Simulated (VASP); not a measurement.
# Si2Ni (I4/mmm) in VASP: single point with PBE

Aim: the single point of Si2Ni with PBE.

Everything below comes from runs of VASP 6.6.1. Logs are shortened: lines on timing, memory, paths and dates and some standing lists are left out, and cuts for length are marked.

**1. The cell of the first run**

It takes space group I4/mmm (No. 139, tetragonal). Conventional cell: a = 4.083 Å, b = 4.083 Å, c = 5.251 Å, α = 90.00°, β = 90.00°, γ = 90.00°. Within 3.2 Å of Si (site symmetry -4m2) lie 4 Ni at 2.43 Å and 6 Si at 2.63 to 2.89 Å. Ni (site symmetry 4/mmm) has 8 Si at 2.43 Å within 3.2 Å.

**2. Single point, PBE (biaxial strain in the a-b plane: +6.0 %)**

INCAR reads:

```
SYSTEM = Si2Ni
PREC = Accurate
ENCUT = 520
EDIFF = 1E-7
ISMEAR = 0
SIGMA = 0.1
LREAL = .FALSE.
LASPH = .TRUE.
NELM = 100
ALGO = Normal
ISIF = 2
LWAVE = .FALSE.
LCHARG = .FALSE.
GGA = PE
NBANDS = 27
```

KPOINTS reads:

```
Automatic mesh
0
G
  10 10 8
  0 0 0
```

POSCAR reads:

```
Si2Ni
1.0
    2.8867981181      2.8867981181      0.0000000000
   -2.8867981181      2.8867981181      0.0000000000
    0.0000000000      0.0000000000      5.2507045016
Si Ni
4 2
Direct
    0.0000000000      0.5000000000      0.7500000000
    0.5000000000      0.0000000000      0.7500000000
    0.5000000000      0.0000000000      0.2500000000
    0.0000000000      0.5000000000      0.2500000000
    0.0000000000      0.0000000000      0.0000000000
    0.5000000000      0.5000000000      0.5000000000
```

Potentials or basis: VASP PAW PBE potentials, release 64 (Si, Ni).

Started as:

```
$ cat potpaw_PBE.64/Si/POTCAR potpaw_PBE.64/Ni/POTCAR > POTCAR
$ mpirun -np 1 vasp_std > vasp.out
```

OUTCAR:

```text
SYSTEM = Si2Ni
   PREC = Accurate
   ENCUT = 520
   EDIFF = 1E-7
   ISMEAR = 0
   LREAL = .FALSE.
   LASPH = .TRUE.
   NELM = 100
   ISIF = 2
   GGA = PE

 ion  position               nearest neighbor table
   1  0.000  0.500  0.750-   5 2.43   6 2.43   5 2.43   6 2.43   4 2.63   4 2.63   2 2.89   2 2.89
                             2 2.89   2 2.89
   2  0.500  0.000  0.750-   5 2.43   6 2.43   6 2.43   5 2.43   3 2.63   3 2.63   1 2.89   1 2.89
                             1 2.89   1 2.89
   3  0.500  0.000  0.250-   5 2.43   6 2.43   6 2.43   5 2.43   2 2.63   2 2.63   4 2.89   4 2.89
                             4 2.89   4 2.89
   4  0.000  0.500  0.250-   5 2.43   6 2.43   5 2.43   6 2.43   1 2.63   1 2.63   3 2.89   3 2.89
                             3 2.89   3 2.89
   5  0.000  0.000  0.000-   1 2.43   2 2.43   3 2.43   4 2.43   1 2.43   4 2.43   2 2.43   3 2.43

   6  0.500  0.500  0.500-   1 2.43   2 2.43   3 2.43   4 2.43   2 2.43   3 2.43   1 2.43   4 2.43

  LATTYP: Found a simple tetragonal cell.
 ALAT       =     4.0825490505
 C/A-ratio  =     1.2861338435

  Lattice vectors:

 A1 = (   2.8867981181,   2.8867981181,   0.0000000000)
 A2 = (  -2.8867981181,   2.8867981181,   0.0000000000)
 A3 = (   0.0000000000,   0.0000000000,   5.2507045016)

Analysis of symmetry for initial positions (statically):
=====================================================================
 Subroutine PRICEL returns following result:

  LATTYP: Found a body centered tetragonal cell.
 ALAT       =     4.0825490505
 C/A-ratio  =     1.2861338435

  Lattice vectors:

 A1 = (   0.0000000000,  -2.8867981181,  -2.6253522508)
 A2 = (   0.0000000000,   2.8867981181,  -2.6253522508)
 A3 = (   2.8867981181,   0.0000000000,   2.6253522508)

   2 primitive cells build up your supercell.

 Routine SETGRP: Setting up the symmetry group for a
 simple tetragonal supercell.

 Subroutine GETGRP returns: Found 16 space group operations
 (whereof 16 operations were pure point group operations)
 out of a pool of 16 trial point group operations.

The static configuration has the point symmetry D_4h.

Analysis of symmetry for dynamics (positions and initial velocities):
=====================================================================
 Subroutine PRICEL returns following result:

  LATTYP: Found a body centered tetragonal cell.
 ALAT       =     4.0825490505
 C/A-ratio  =     1.2861338435

  Lattice vectors:

 A1 = (   0.0000000000,  -2.8867981181,  -2.6253522508)
 A2 = (   0.0000000000,   2.8867981181,  -2.6253522508)
 A3 = (   2.8867981181,   0.0000000000,   2.6253522508)

   2 primitive cells build up your supercell.

 Routine SETGRP: Setting up the symmetry group for a
 simple tetragonal supercell.

 Subroutine GETGRP returns: Found 16 space group operations
 (whereof 16 operations were pure point group operations)
 out of a pool of 16 trial point group operations.

The dynamic configuration has the point symmetry D_4h.

 Subroutine INISYM returns: Found 16 space group operations
 (whereof 16 operations are pure point group operations),
 and found     2 'primitive' translations

----------------------------------------------------------------------------------------

                                     Primitive cell

  volume of cell :      43.7573

  direct lattice vectors                    reciprocal lattice vectors
     0.000000000 -2.886798118 -2.625352251     0.173202274 -0.173202274 -0.190450634
     0.000000000  2.886798118 -2.625352251     0.173202274  0.173202274 -0.190450634
     2.886798118  0.000000000  2.625352251     0.346404549  0.000000000  0.000000000

  length of vectors
     3.902060714  3.902060714  3.902060714     0.310273266  0.310273266  0.346404549

  position of ions in fractional coordinates (direct lattice)
     0.750000000  0.250000000  0.500000000
     0.250000000  0.750000000  0.500000000
     0.000000000  0.000000000  0.000000000

  ion indices of the primitive-cell ions
   primitive index   ion index
                 1           1
                 2           4
                 3           5

----------------------------------------------------------------------------------------

 KPOINTS: Automatic mesh

Automatic generation of k-mesh.
 Grid dimensions read from file:
 generate k-points for:   10   10    8

 Generating k-lattice:

  Cartesian coordinates                     Fractional coordinates (reciprocal lattice)
     0.017320227  0.017320227  0.000000000     0.100000000  0.000000000  0.000000000
    -0.017320227  0.017320227  0.000000000     0.000000000  0.100000000  0.000000000
     0.000000000  0.000000000  0.023806329     0.000000000  0.000000000  0.125000000

  Length of vectors
     0.024494501  0.024494501  0.023806329

  Shift w.r.t. Gamma in fractional coordinates (k-lattice)
     0.000000000  0.000000000  0.000000000

 Subroutine IBZKPT returns following result:
 ===========================================

 Found    105 irreducible k-points:

 Following reciprocal coordinates:
            Coordinates               Weight
  0.000000  0.000000  0.000000      1.000000
  0.100000  0.000000  0.000000      4.000000
  0.200000  0.000000  0.000000      4.000000
  0.300000  0.000000  0.000000      4.000000
  0.400000  0.000000  0.000000      4.000000
  0.500000  0.000000  0.000000      2.000000
[... 16 lines left out ...]
  0.100000  0.000000  0.125000      8.000000
  0.200000  0.000000  0.125000      8.000000
 [... further k-points ...]
   k-points           NKPTS =    105   k-points in BZ     NKDIM =    105   number of bands    NBANDS=     27
   number of dos      NEDOS =    301   number of ions     NIONS =      6
   total plane-waves  NPLWV =  36000
   dimension x,y,z NGX =    30 NGY =   30 NGZ =   40
   dimension x,y,z NGXF=    60 NGYF=   60 NGZF=   80
   ions per type =               4   2
   NGX,Y,Z   is equivalent  to a cutoff of  12.22, 12.22, 12.66 a.u.
   NGXF,Y,Z  is equivalent  to a cutoff of  24.43, 24.43, 25.33 a.u.
 SYSTEM =  Si2Ni
   PREC   = accura    normal or accurate (medium, high low for compatibility)
   ISTART =      0    job   : 0-new  1-cont  2-samecut
   ICHARG =      2    charge: 1-file 2-atom 10-const
   ISPIN  =      1    spin polarized calculation?
   LNONCOLLINEAR =      F non collinear calculations
   LSORBIT =      F    spin-orbit coupling
   LASPH  =      T    aspherical Exc in radial PAW
   ENCUT  =  520.0 eV  38.22 Ry    6.18 a.u.   7.59  7.59  9.76*2*pi/ulx,y,z
   NELM   =    100;   NELMIN=  2; NELMDL= -5     # of ELM steps
   EDIFF  = 0.1E-06   stopping-criterion for ELM
   LREAL  =      F    real-space projection
   EDIFFG = 0.1E-05   stopping-criterion for IOM
   NSW    =      0    number of steps for IOM
   IBRION =     -1    ionic relax: 0-MD 1-quasi-New 2-CG
   NFREE  =      0    steps in history (QN), initial steepest desc. (CG)
   ISIF   =      2    stress and relaxation
   ISYM   =      2    0-nonsym 1-usesym 2-fastsym
   POTIM  = 0.5000    time-step for ionic-motion
   TEBEG  =    0.0;   TEEND  =   0.0 temperature during run
   PSTRESS=    0.0 pullay stress
   NELECT =      36.0000    total number of electrons
   NUPDOWN=      -1.0000    fix difference up-down
   EMIN   =  10.00;   EMAX   =-10.00  energy-range for DOS
   EFERMI =   0.00;   METHOD = LEGACY
   ISMEAR =     0;   SIGMA  =   0.10  broadening in eV -4-tet -1-fermi 0-gaus
   EFERMI_NEDOS =   21; number of points for ismear=-14 and -15
   IALGO  =     38    algorithm
   IMIX   =      4    mixing-type and parameters
     AMIX     =   0.40;   BMIX     =  1.00
     AMIX_MAG =   1.60;   BMIX_MAG =  1.00
  volume/ion in A,a.u.               =      14.59        98.43
  Fermi-wavevector in a.u.,A,eV,Ry     =   1.217537  2.300811 20.169230  1.482397
  Thomas-Fermi vector in A             =   2.352854
   LORBIT       =      0    0 simple, 1 ext, 2 COOP (PROOUT), +10 PAW based schemes
   GGA     = PE    functional components
   LHFCALC =     F    Hartree Fock is set to
   AEXX    =    0.0000 exact exchange contribution
   IVDW    =     0    specifies the selected vdW correction
   LEPSILON=     F    determine dielectric tensor
   LRPA    =     F    only Hartree local field effects (RPA)
 non-spin polarized calculation
 Gauss-broadening in eV      SIGMA  =   0.10
  energy-cutoff  :      520.00
  volume of cell :       87.51
 maximum number of plane-waves:      2381
   NGX = 15   NGY = 15   NGZ = 19

 number of electron      36.0000015 magnetization

 Free energy of the ion-electron system (eV)
  ---------------------------------------------------
  ext. energy  EPLUGINS =         0.00000000
  ---------------------------------------------------
  free energy    TOTEN  =       -34.43740948 eV

  energy without entropy =      -34.42448629  energy(sigma->0) =      -34.43094788

 E-fermi :   8.8435     XC(G=0): -11.1267

 val. band max:        8.8345710549   @ k =   0.3000   0.0000   0.1250
 cond. band min:       8.8505738313   @ k =   0.1000   0.1000   0.0000
 fundamental gap:      0.0160027764
 Fermi energy:         8.8434552139

 k-point     1 :       0.0000    0.0000    0.0000
  band No.  band energies     occupation
      1      -3.9470      2.00000
      2       0.5642      2.00000
      3       1.4063      2.00000
      4       1.7885      2.00000
      5       4.2182      2.00000
      6       4.5769      2.00000
[... 19 lines left out ...]
     26      12.7448      0.00000
     27      15.4802      0.00000

 k-point     2 :       0.1000    0.0000    0.0000
  band No.  band energies     occupation
      1      -3.8624      2.00000
      2       0.6297      2.00000
      3       1.1961      2.00000
      4       1.8679      2.00000
      5       4.2211      2.00000
      6       4.3935      2.00000
[... 19 lines left out ...]
     26      12.9601      0.00000
     27      15.2762      0.00000

 k-point     3 :       0.2000    0.0000    0.0000
  band No.  band energies     occupation
      1      -3.6101      2.00000
      2       0.5980      2.00000
      3       0.8243      2.00000
      4       2.1129      2.00000
      5       3.9304      2.00000
      6       4.2104      2.00000
[... 594 lines left out ...]
      1      -3.7804      2.00000
      2      -0.0468      2.00000
      3       1.2682      2.00000
      4       2.6329      2.00000
      5       3.9069      2.00000
      6       4.4686      2.00000
[... 19 lines left out ...]
     26      13.1817      0.00000
     27      14.3710      0.00000

 k-point    24 :       0.2000    0.0000    0.1250
  band No.  band energies     occupation
      1      -3.5286      2.00000
      2       0.1545      2.00000
      3       0.6933      2.00000
      4       2.8408      2.00000
      5       3.5117      2.00000
      6       4.3563      2.00000
[... 19 lines left out ...]
     26      13.8944      0.00000
     27      14.1432      0.00000

 [... further k-points ...]
[... 5 lines left out ...]
  --------------------------------------------------------------------------------------
  -------------------------------------------------------------------------------------
  Total       -6.2261160     -6.2261160     -3.1743275      0.0000000      0.0000000     -0.0000000
  in kB     -113.9849185   -113.9849185    -58.1141535      0.0000000      0.0000000     -0.0000000
  external PRESSURE =     -95.3613302 kB  Pullay stress =       0.0000000 kB

 VOLUME and BASIS-vectors are now :
 -----------------------------------------------------------------------------
  energy-cutoff  :      520.00
  volume of cell :       87.51
      direct lattice vectors                 reciprocal lattice vectors
     2.886798118  2.886798118  0.000000000     0.173202274  0.173202274  0.000000000
    -2.886798118  2.886798118  0.000000000    -0.173202274  0.173202274  0.000000000
     0.000000000  0.000000000  5.250704502     0.000000000  0.000000000  0.190450634

 POSITION                                       TOTAL-FORCE (eV/Angst)
 -----------------------------------------------------------------------------------
     -1.44340      1.44340      3.93803         0.000000      0.000000      0.000000
      1.44340      1.44340      3.93803         0.000000      0.000000     -0.000000
      1.44340      1.44340      1.31268         0.000000      0.000000      0.000000
     -1.44340      1.44340      1.31268         0.000000      0.000000     -0.000000
      0.00000      0.00000      0.00000        -0.000000     -0.000000      0.000000
      0.00000      2.88680      2.62535         0.000000      0.000000      0.000000
 -----------------------------------------------------------------------------------
    total drift:                               -0.000000      0.000000      0.000000

  FREE ENERGIE OF THE ION-ELECTRON SYSTEM (eV)
  ---------------------------------------------------
  free  energy   TOTEN  =       -34.4374094800 eV

  energy  without entropy=      -34.4244862881  energy(sigma->0) =      -34.43094788
```

It took 2.4 min on 1 thread of AMD EPYC 9R14 (Zen 4), shared host; peak memory 0.29 GiB.

Results:

```yaml
Free_energy: -34.4374 eV
Pressure: -9.5 GPa
Band_gap_on_the_k_mesh: zero (bands 18 and 19 overlap by 1.81 eV)
```

Caveat: the cell differs from its parent crystal (biaxial strain in the a-b plane: +6.0 %); the stress differs along the axes, from -11 to -6 GPa. Spin polarisation is off, so any magnetic state and its effect on volume and gap are missing.
